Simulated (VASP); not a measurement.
# LaZn4Ge2 (a cell with a defect) in VASP: notebook

Runs on LaZn4Ge2 (a cell with a defect). Level: PBE. Tasks: single point.

Program: VASP 6.6.1. These are calculated values, not measurements. Logs are shortened: lines on timing, memory, paths and dates and some standing lists are left out, and cuts for length are marked.

## 1. The cell of the first run

The cell holds a defect, 21 atoms: a = 7.772 Å, b = 7.772 Å, c = 8.368 Å, α = 90.00°, β = 90.00°, γ = 120.00°.

## 2. Single point, PBE

File INCAR:

```
SYSTEM = LaZn4Ge2
ALGO = Normal
EDIFF = 1E-6
ENCUT = 520
GGA = PE
ISIF = 2
ISMEAR = 1
LASPH = .TRUE.
LCHARG = .FALSE.
LREAL = Auto
LUSENCCL = .FALSE.
LWAVE = .FALSE.
NBANDS = 146
NELM = 100
PREC = Accurate
SIGMA = 0.15
```

File KPOINTS:

```
k-points
0
G
  2 2 2
  0 0 0
```

File POSCAR:

```
LaZn4Ge2
1.0
    7.7724195400      0.0000008900      0.0000000000
   -3.8862090000      6.7311132200      0.0000000000
    0.0000000000      0.0000000000      8.3676900000
Zn Ge La
12 6 3
Direct
    0.1899531426      0.0003343921     -0.0039147005
    0.8094006932      0.8105986486     -0.0039180467
    0.0001454223      0.1911184611     -0.0039138639
    0.7433930280      0.0106488089      0.2494174617
    0.2658868600      0.2569244799      0.2494077816
   -0.0099929320      0.7345365985      0.2494153106
    0.2000091664      0.0141384967      0.5041561052
    0.8131761499      0.8005275057      0.5041682950
   -0.0136199654      0.1873349877      0.5041618416
    0.7080499565      0.0051207532      0.7477644368
    0.2961265109      0.2924496546      0.7477456741
   -0.0046507389      0.7043634313      0.7477461522
    0.3664837910     -0.0222366377      0.2541357292
    0.6103179537      0.6342225004      0.2541399120
    0.0226728991      0.3901975638      0.2541488750
    0.3781851771      0.0065351246      0.7511867672
    0.6273822899      0.6222993589      0.7511870062
   -0.0060613303      0.3731103494      0.7511791187
    0.3331475309      0.6673157257     -0.0052216323
    0.6664508679      0.3341155220      0.0673663819
    0.3331560424      0.6673160229      0.5084770110
```

Potentials or basis: VASP PAW PBE potentials, release 64 (Zn, Ge_d, La).

Command:

```console
> cat potpaw_PBE.64/Zn/POTCAR potpaw_PBE.64/Ge_d/POTCAR potpaw_PBE.64/La/POTCAR > POTCAR
> mpirun -np 1 vasp_std > vasp.out
```

OUTCAR:

```text
SYSTEM = LaZn4Ge2
   EDIFF = 1E-6
   ENCUT = 520
   GGA = PE
   ISIF = 2
   ISMEAR = 1
   LASPH = .TRUE.
   LREAL = Auto
   NELM = 100
   PREC = Accurate

 ion  position               nearest neighbor table
   1  0.190  0.000  0.996-  16 2.50   2 2.56   3 2.56  13 2.61   5 2.76   6 2.82  11 2.88  12 2.90
                            19 3.29  20 3.35
   2  0.809  0.811  0.996-  17 2.50   3 2.56   1 2.56  14 2.61   6 2.76   4 2.82  12 2.88  10 2.90
                            19 3.29  20 3.35
   3  0.000  0.191  0.996-  18 2.50   2 2.56   1 2.56  15 2.61   4 2.76   5 2.82  10 2.88  11 2.90
                            19 3.29  20 3.35
   4  0.743  0.011  0.249-  14 2.57  15 2.65   9 2.72   3 2.76  13 2.81   2 2.82   8 2.90  20 3.24

   5  0.266  0.257  0.249-  15 2.57  13 2.65   7 2.72   1 2.76  14 2.81   3 2.82   9 2.90  20 3.24

   6  0.990  0.735  0.249-  13 2.57  14 2.65   8 2.72   2 2.76  15 2.81   1 2.82   7 2.90  20 3.24
[... 16 lines left out ...]
  16  0.378  0.007  0.751-   1 2.50   7 2.51  10 2.57  11 2.60  12 2.72  21 3.21  19 3.21
  17  0.627  0.622  0.751-   2 2.50   8 2.51  11 2.57  12 2.60  10 2.72  21 3.21  19 3.21
  18  0.994  0.373  0.751-   3 2.50   9 2.51  12 2.57  10 2.60  11 2.72  21 3.21  19 3.21
  19  0.333  0.667  0.995-  14 3.16  13 3.16  15 3.16  16 3.21  18 3.21  17 3.21   3 3.29   1 3.29
                             2 3.29
  20  0.666  0.334  0.067-  14 3.02  15 3.02  13 3.02   4 3.24   6 3.24   5 3.24   2 3.35   1 3.35
                             3 3.35
  21  0.333  0.667  0.508-  14 3.13  13 3.13  15 3.13  18 3.21  16 3.21  17 3.21   9 3.34   7 3.34
                             8 3.34

  LATTYP: Found a hexagonal cell.
 ALAT       =     7.7724195400
 C/A-ratio  =     1.0765875358

  Lattice vectors:

 A1 = (   7.7724195400,   0.0000008900,   0.0000000000)
 A2 = (  -3.8862090000,   6.7311132200,   0.0000000000)
 A3 = (   0.0000000000,   0.0000000000,   8.3676900000)

Analysis of symmetry for initial positions (statically):
=====================================================================
 Subroutine PRICEL returns:
 Original cell was already a primitive cell.

 Routine SETGRP: Setting up the symmetry group for a
 hexagonal supercell.

 Subroutine GETGRP returns: Found  1 space group operations
 (whereof  1 operations were pure point group operations)
 out of a pool of 24 trial point group operations.

The static configuration has the point symmetry C_1 .

Analysis of symmetry for dynamics (positions and initial velocities):
=====================================================================
 Subroutine PRICEL returns:
 Original cell was already a primitive cell.

 Routine SETGRP: Setting up the symmetry group for a
 hexagonal supercell.

 Subroutine GETGRP returns: Found  1 space group operations
 (whereof  1 operations were pure point group operations)
 out of a pool of 24 trial point group operations.

The dynamic configuration has the point symmetry C_1 .

 Subroutine INISYM returns: Found  1 space group operations
 (whereof  1 operations are pure point group operations),
 and found     1 'primitive' translations

----------------------------------------------------------------------------------------

                                     Primitive cell

  volume of cell :     437.7728

  direct lattice vectors                    reciprocal lattice vectors
     7.772419540  0.000000890  0.000000000     0.128660056  0.074281898 -0.000000000
    -3.886209000  6.731113220  0.000000000    -0.000000017  0.148563826  0.000000000
     0.000000000  0.000000000  8.367690000     0.000000000 -0.000000000  0.119507295

  length of vectors
     7.772419540  7.772419544  8.367690000     0.148563826  0.148563826  0.119507295

  position of ions in fractional coordinates (direct lattice)
     0.189953143  0.000334392  0.996085300
     0.809400693  0.810598649  0.996081953
     0.000145422  0.191118461  0.996086136
     0.743393028  0.010648809  0.249417462
     0.265886860  0.256924480  0.249407782
     0.990007068  0.734536599  0.249415311
[... 13 lines left out ...]
     0.666450868  0.334115522  0.067366382
     0.333156042  0.667316023  0.508477011

  ion indices of the primitive-cell ions
   primitive index   ion index
                 1           1
                 2           2
                 3           3
                 4           4
                 5           5
                 6           6
[... 13 lines left out ...]
                20          20
                21          21

----------------------------------------------------------------------------------------

 KPOINTS: k-points

Automatic generation of k-mesh.
 Grid dimensions read from file:
 generate k-points for:    2    2    2

 Generating k-lattice:

  Cartesian coordinates                     Fractional coordinates (reciprocal lattice)
     0.064330028  0.037140949 -0.000000000     0.500000000  0.000000000  0.000000000
    -0.000000009  0.074281913  0.000000000     0.000000000  0.500000000  0.000000000
     0.000000000 -0.000000000  0.059753648     0.000000000  0.000000000  0.500000000

  Length of vectors
     0.074281913  0.074281913  0.059753648

  Shift w.r.t. Gamma in fractional coordinates (k-lattice)
     0.000000000  0.000000000  0.000000000

 Subroutine IBZKPT returns following result:
 ===========================================

 Found      8 irreducible k-points:

 Following reciprocal coordinates:
            Coordinates               Weight
  0.000000  0.000000  0.000000      1.000000
  0.500000  0.000000  0.000000      1.000000
  0.000000  0.500000  0.000000      1.000000
  0.500000  0.500000  0.000000      1.000000
  0.000000  0.000000  0.500000      1.000000
  0.500000  0.000000  0.500000      1.000000
  0.000000  0.500000  0.500000      1.000000
  0.500000  0.500000  0.500000      1.000000
   k-points           NKPTS =      8   k-points in BZ     NKDIM =      8   number of bands    NBANDS=    146
   number of dos      NEDOS =    301   number of ions     NIONS =     21
   total plane-waves  NPLWV = 230400
   dimension x,y,z NGX =    60 NGY =   60 NGZ =   64
   dimension x,y,z NGXF=   120 NGYF=  120 NGZF=  128
   ions per type =              12   6   3
   NGX,Y,Z   is equivalent  to a cutoff of  12.83, 12.83, 12.72 a.u.
   NGXF,Y,Z  is equivalent  to a cutoff of  25.67, 25.67, 25.43 a.u.
 SYSTEM =  LaZn4Ge2
   PREC   = accura    normal or accurate (medium, high low for compatibility)
   ISTART =      0    job   : 0-new  1-cont  2-samecut
   ICHARG =      2    charge: 1-file 2-atom 10-const
   ISPIN  =      1    spin polarized calculation?
   LNONCOLLINEAR =      F non collinear calculations
   LSORBIT =      F    spin-orbit coupling
   LASPH  =      T    aspherical Exc in radial PAW
   ENCUT  =  520.0 eV  38.22 Ry    6.18 a.u.  14.45 14.45 15.56*2*pi/ulx,y,z
   NELM   =    100;   NELMIN=  2; NELMDL= -5     # of ELM steps
   EDIFF  = 0.1E-05   stopping-criterion for ELM
   LREAL  =      T    real-space projection
   EDIFFG = 0.1E-04   stopping-criterion for IOM
   NSW    =      0    number of steps for IOM
   IBRION =     -1    ionic relax: 0-MD 1-quasi-New 2-CG
   NFREE  =      0    steps in history (QN), initial steepest desc. (CG)
   ISIF   =      2    stress and relaxation
   ISYM   =      2    0-nonsym 1-usesym 2-fastsym
   POTIM  = 0.5000    time-step for ionic-motion
   TEBEG  =    0.0;   TEEND  =   0.0 temperature during run
   PSTRESS=    0.0 pullay stress
   NELECT =     261.0000    total number of electrons
   NUPDOWN=      -1.0000    fix difference up-down
   EMIN   =  10.00;   EMAX   =-10.00  energy-range for DOS
   EFERMI =   0.00;   METHOD = LEGACY
   ISMEAR =     1;   SIGMA  =   0.15  broadening in eV -4-tet -1-fermi 0-gaus
   EFERMI_NEDOS =   21; number of points for ismear=-14 and -15
   IALGO  =     38    algorithm
   IMIX   =      4    mixing-type and parameters
     AMIX     =   0.40;   BMIX     =  1.00
     AMIX_MAG =   1.60;   BMIX_MAG =  1.00
  volume/ion in A,a.u.               =      20.85       140.68
  Fermi-wavevector in a.u.,A,eV,Ry     =   1.377861  2.603780 25.830675  1.898501
  Thomas-Fermi vector in A             =   2.502976
   LORBIT       =      0    0 simple, 1 ext, 2 COOP (PROOUT), +10 PAW based schemes
   GGA     = PE    functional components
   LHFCALC =     F    Hartree Fock is set to
   AEXX    =    0.0000 exact exchange contribution
   IVDW    =     0    specifies the selected vdW correction
   LEPSILON=     F    determine dielectric tensor
   LRPA    =     F    only Hartree local field effects (RPA)
 non-spin polarized calculation
 Methfessel and Paxton  Order N= 1 SIGMA  =   0.15
  energy-cutoff  :      520.00
  volume of cell :      437.77
 maximum number of plane-waves:     11800
 NGX is ok and might be reduce to    60
   NGX = 29   NGY = 29   NGZ = 31

 number of electron     261.0000005 magnetization

 Free energy of the ion-electron system (eV)
  ---------------------------------------------------
  ext. energy  EPLUGINS =         0.00000000
  ---------------------------------------------------
  free energy    TOTEN  =       -60.64567480 eV

  energy without entropy =      -60.64056551  energy(sigma->0) =      -60.64397170

 E-fermi :   4.4076     XC(G=0): -10.3901

 val. band max:        4.3474778541   @ k =   0.5000   0.0000   0.5000
 cond. band min:       4.5385838080   @ k =   0.0000   0.5000   0.5000
 fundamental gap:      0.1911059539
 Fermi energy:         4.4076445636

 k-point     1 :       0.0000    0.0000    0.0000
  band No.  band energies     occupation
      1     -28.3669      2.00000
      2     -28.2190      2.00000
      3     -28.1672      2.00000
      4     -19.6749      2.00000
      5     -19.6747      2.00000
      6     -19.6735      2.00000
[... 1149 lines left out ...]
    141       6.3421     -0.00000
    142       6.3619     -0.00000
 [bands above 142 left out]

------------------------ aborting loop because EDIFF is reached ----------------------------------------

  FORCE on cell =-STRESS in cart. coord.  units (eV):
  Direction    XX          YY          ZZ          XY          YZ          ZX
  --------------------------------------------------------------------------------------
  -------------------------------------------------------------------------------------
  Total       -2.1969059     -2.1827084     -0.9410629      0.0038191     -0.0017136      0.0026162
  in kB       -8.0403194     -7.9883586     -3.4441375      0.0139774     -0.0062714      0.0095747
  external PRESSURE =      -6.4909385 kB  Pullay stress =       0.0000000 kB

 VOLUME and BASIS-vectors are now :
 -----------------------------------------------------------------------------
  energy-cutoff  :      520.00
  volume of cell :      437.77
      direct lattice vectors                 reciprocal lattice vectors
     7.772419540  0.000000890  0.000000000     0.128660056  0.074281898 -0.000000000
    -3.886209000  6.731113220  0.000000000    -0.000000017  0.148563826  0.000000000
     0.000000000  0.000000000  8.367690000     0.000000000 -0.000000000  0.119507295

 POSITION                                       TOTAL-FORCE (eV/Angst)
 -----------------------------------------------------------------------------------
      1.47510      0.00225      8.33493        -0.016729     -0.109065      0.094880
      3.14085      5.45623      8.33490        -0.087158      0.069177      0.095118
     -0.74160      1.28644      8.33494         0.102315      0.040804      0.095272
      5.73658      0.07168      2.08705        -0.322957     -0.047089      0.056120
      1.06812      1.72939      2.08697         0.123189      0.304086      0.056354
      4.84019      4.94425      2.08703         0.201170     -0.257966      0.055960
[... 13 lines left out ...]
      3.88149      2.24897      0.56370         0.000928     -0.000770     -1.397892
     -0.00390      4.49178      4.25478         0.000833     -0.000518      0.050779
 -----------------------------------------------------------------------------------
    total drift:                                0.000459      0.000107     -0.001588

  FREE ENERGIE OF THE ION-ELECTRON SYSTEM (eV)
  ---------------------------------------------------
  free  energy   TOTEN  =       -60.6456747953 eV

  energy  without entropy=      -60.6405655072  energy(sigma->0) =      -60.64397170
```

Wall time 2.5 min (1 × NVIDIA H100 80GB with 1 thread of AMD EPYC 7R13 (Zen 3), shared host); peak memory 1.6 GiB.

What came out:

| Quantity | Value |
| --- | --- |
| Free energy | -60.6457 eV |
| Pressure | -0.6 GPa |
| Largest force | 1.398 eV/Å |
| Band gap on the k mesh | zero (an odd number of electrons rules out a gap without spin polarisation) |

Forces on the atoms (eV/Å):
```
Zn  -0.017 -0.109  0.095
Zn  -0.087  0.069  0.095
Zn   0.102  0.041  0.095
Zn  -0.323 -0.047  0.056
Zn   0.123  0.304  0.056
Zn   0.201 -0.258  0.056
Zn  -0.009  0.043  0.037
Zn   0.042 -0.014  0.036
Zn  -0.033 -0.028  0.036
Zn  -0.004  0.000  0.066
Zn   0.002  0.003  0.065
Zn   0.002 -0.004  0.065
Ge   0.062  0.289  0.083
Ge   0.220 -0.200  0.082
Ge  -0.282 -0.090  0.083
Ge   0.049 -0.004  0.068
Ge  -0.029 -0.040  0.068
Ge  -0.020  0.045  0.068
La   0.000  0.000  0.137
La   0.001 -0.001 -1.398
La   0.001 -0.001  0.051
```

Caveat: the k points lie up to 0.47 Å⁻¹ apart, too coarse for converged energies and pressures of a metal; spin-orbit coupling is left out, which moves the levels of the heavy elements.

## 3. Single point, PBE

File INCAR:

```
PREC = Accurate ; ENCUT = 520
EDIFF = 1E-6 ; ISMEAR = 1
SIGMA = 0.15 ; LREAL = Auto
LASPH = T ; NELM = 100
ALGO = Normal ; ISIF = 2
LWAVE = F ; LCHARG = T
GGA = PE ; LELF = T
LVHAR = T ; NBANDS = 146
LUSENCCL = F
```

File KPOINTS:

```
regular mesh
0
Gamma
  2 2 2
```

File POSCAR:

```
LaZn4Ge2
1.0
    7.7724195400      0.0000008900      0.0000000000
   -3.8862090000      6.7311132200      0.0000000000
    0.0000000000      0.0000000000      8.3676900000
Zn Ge La
12 6 3
Direct
    0.1962559171      0.0084440454     -0.0056205476
    0.8112367620      0.8043117239     -0.0056264035
   -0.0079411775      0.1892756763     -0.0056401468
    0.7646477462      0.0137066955      0.2508330256
    0.2475113185      0.2355812074      0.2508244211
   -0.0129480052      0.7528567483      0.2508339817
    0.1982835491      0.0106491781      0.5057068319
    0.8114327848      0.8022759537      0.5057224873
   -0.0101192981      0.1890754126      0.5057369477
    0.7076987668      0.0052886304      0.7471125245
    0.2966709750      0.2927959569      0.7471043980
   -0.0048375824      0.7038165678      0.7471018883
    0.3536952313     -0.0438394520      0.2532095477
    0.6015805632      0.6471693942      0.2532089501
    0.0442252042      0.3989319259      0.2532119378
    0.3774361218      0.0071738006      0.7510043991
    0.6287862159      0.6230280644      0.7510175449
   -0.0067290046      0.3716978045      0.7510072672
    0.3331412102      0.6672981952     -0.0102041304
    0.6664031530      0.3341906953      0.1543134366
    0.3331437049      0.6672864587      0.5109884568
```

Potentials or basis: VASP PAW PBE potentials, release 64 (Zn, Ge_d, La).

Command:

```console
> cat potpaw_PBE.64/Zn/POTCAR potpaw_PBE.64/Ge_d/POTCAR potpaw_PBE.64/La/POTCAR > POTCAR
> mpirun -np 1 vasp_std > vasp.out
```

It took 6 min on 1 × NVIDIA H100 80GB with 1 thread of Intel Xeon Platinum 8481C at 2.70GHz (Sapphire Rapids), shared host; peak memory 1.6 GiB.

Results (log left out):

```
Free energy            : -59.0128 eV
Pressure               : 1.4 GPa
Largest force          : 1.994 eV/Å
Band gap on the k mesh : zero (an odd number of electrons rules out a gap without spin polarisation)
```

Forces on the atoms (eV/Å):
```
Zn  -0.008 -0.056  0.086
Zn  -0.045  0.036  0.086
Zn   0.052  0.021  0.086
Zn  -0.208 -0.033  0.127
Zn   0.076  0.197  0.127
Zn   0.132 -0.164  0.127
Zn  -0.007 -0.012  0.096
Zn  -0.007  0.012  0.096
Zn   0.014  0.000  0.096
Zn  -0.014  0.007  0.016
Zn   0.014  0.008  0.016
Zn   0.001 -0.016  0.016
Ge   0.068  0.215  0.151
Ge   0.153 -0.168  0.150
Ge  -0.219 -0.048  0.151
Ge   0.069  0.020  0.113
Ge  -0.018 -0.069  0.113
Ge  -0.051  0.050  0.113
La   0.000  0.001  0.134
La   0.001  0.000 -1.994
La  -0.001  0.001  0.098
```

Stress tensor (GPa, compression positive):
```
1.90 0.00 0.00
0.00 1.91 0.00
0.00 0.00 0.50
```

Levels at points of the mesh, in eV from the Fermi level:
| k point | band 128 | band 129 | band 130 | band 131 | band 132 | band 133 |
| --- | --- | --- | --- | --- | --- | --- |
| (0.00, 0.00, 0.00) | -0.45 | -0.33 | -0.33 | 0.52 | 0.72 | 1.06 |
| (0.50, 0.00, 0.00) | -0.75 | -0.48 | -0.25 | -0.16 | 0.65 | 0.69 |
| (0.00, 0.50, 0.00) | -0.75 | -0.48 | -0.25 | -0.16 | 0.65 | 0.69 |
| (0.50, 0.50, 0.00) | -0.75 | -0.48 | -0.25 | -0.16 | 0.65 | 0.69 |
| (0.00, 0.00, 0.50) | -0.38 | -0.38 | -0.33 | 0.01 | 0.01 | 0.38 |
| (0.50, 0.00, 0.50) | -0.78 | -0.42 | -0.13 | 0.22 | 0.59 | 0.73 |
| (0.00, 0.50, 0.50) | -0.78 | -0.42 | -0.13 | 0.22 | 0.59 | 0.73 |
| (0.50, 0.50, 0.50) | -0.78 | -0.42 | -0.13 | 0.22 | 0.59 | 0.73 |

Caveat: the k points lie up to 0.47 Å⁻¹ apart, too coarse for converged energies and pressures of a metal; spin-orbit coupling is left out, which moves the levels of the heavy elements.

The gap in the log of VASP goes by the Fermi energy; the results here count the filled bands.